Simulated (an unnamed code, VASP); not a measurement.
# HgTe in VASP and in the unnamed code

```
Hg Te
1.0
     4.43752    0.00000    0.00000
    -2.21876    3.84301    0.00000
     0.00000    0.00000   10.06433
Hg Te
3 3
Direct
  0.35841 0.35841 0.00000
  0.00000 0.64159 0.66667
  0.64159 0.00000 0.33333
  0.45098 0.45098 0.50000
  0.00000 0.54902 0.16667
  0.54902 0.00000 0.83333
```

Alike in both runs: task relaxation of cell and atoms; functional LDA; k mesh 12 × 12 × 4; occupations gaussian, width 0.02 eV; no spin polarisation.

```csv
,VASP,unnamed code
version,VASP 6.6.1,unnamed code
potentials or method,"VASP PAW LDA potentials, release 64 (Hg, Te), cutoff 600 eV","scalar-relativistic, plane waves, PAW"
valence electrons in the cell,54,108
```

```csv
,VASP,unnamed code,unnamed code less VASP
"gap on the k mesh at the Fermi level, each at its own relaxed structure (eV)",0.34,0.35,+0.016
relaxed volume (Å³/atom),28.74,28.61,-0.139
relaxed cell length with the largest relative difference (Å),10.095,10.064,-0.0310
```

LDA's correlation is that of Perdew and Zunger in VASP and of Perdew and Wang (1992) in the unnamed code. VASP's potentials hold 54 valence electrons a cell and the unnamed code's 108, so a difference there can come from the potentials and not from the codes.

Neither program's run includes spin-orbit coupling.

How long it took:

- unnamed code: 34 s of wall time on 4 threads of a virtual AMD Turin (Zen 5), started by `dft run input.yaml --threads 4 --pin off --max-ram 12288MiB --backend cpu --events-out ev --progress --plain --runs-dir out`.

Each time is that of a single run on a shared host, so it is rough. The unnamed code's time covers its whole relaxation, of 2 steps. The unnamed code was a development build.
